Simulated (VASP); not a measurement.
Ag:

```
CELL_PARAMETERS angstrom
2.88889 0.00000 0.00000
1.44444 2.50185 0.00000
1.44444 0.83395 2.35876
ATOMIC_POSITIONS crystal
Ag 0.00000 0.00000 0.00000
```

```yaml
Program: VASP 6.6.1
Task: relaxation of volume and atoms at fixed shape
Functional: LDA
Potentials_or_basis: VASP PAW LDA potentials, release 64 (Ag)
Cutoff: 500 eV
k_mesh: 11 × 11 × 11
Occupations: methfessel-paxton, width 0.05 eV
Spin: no spin polarisation
```

At the start: pressure -7.5 GPa; volume 17.05 Å³/atom.

Q: Where does the relaxation end?

A: Over 3 steps the energy falls by 27.0 meV/atom and the volume is 15.99 Å³/atom (-6.2 %); space group Fm-3m (No. 225, to 0.1 Å) before and after.

The path:
| step | energy change (eV) | largest force (eV/Å) | pressure (GPa) | volume (Å³) |
| --- | --- | --- | --- | --- |
| 1 | 0.0000 | 0.0000 | -7.55 | 17.05 |
| 2 | -0.0053 | 0.0000 | 8.82 | 15.14 |
| 3 | -0.0270 | 0.0000 | -0.07 | 15.99 |

Final structure:
```yaml
crystal:
  lattice:
    - [2.82774, 0.00000, 0.00000]
    - [1.41387, 2.44889, 0.00000]
    - [1.41387, 0.81630, 2.30884]
  atoms:
    - { symbol: Ag, position: [0.00000, 0.00000, 0.00000] }
```

Timing: the LDA cell relaxation behind this took 15 s of wall time on one MPI rank of Intel Xeon (Emerald Rapids). Command: `mpirun -np 1 vasp_std > vasp.out`. The host was shared, so the time is rough.
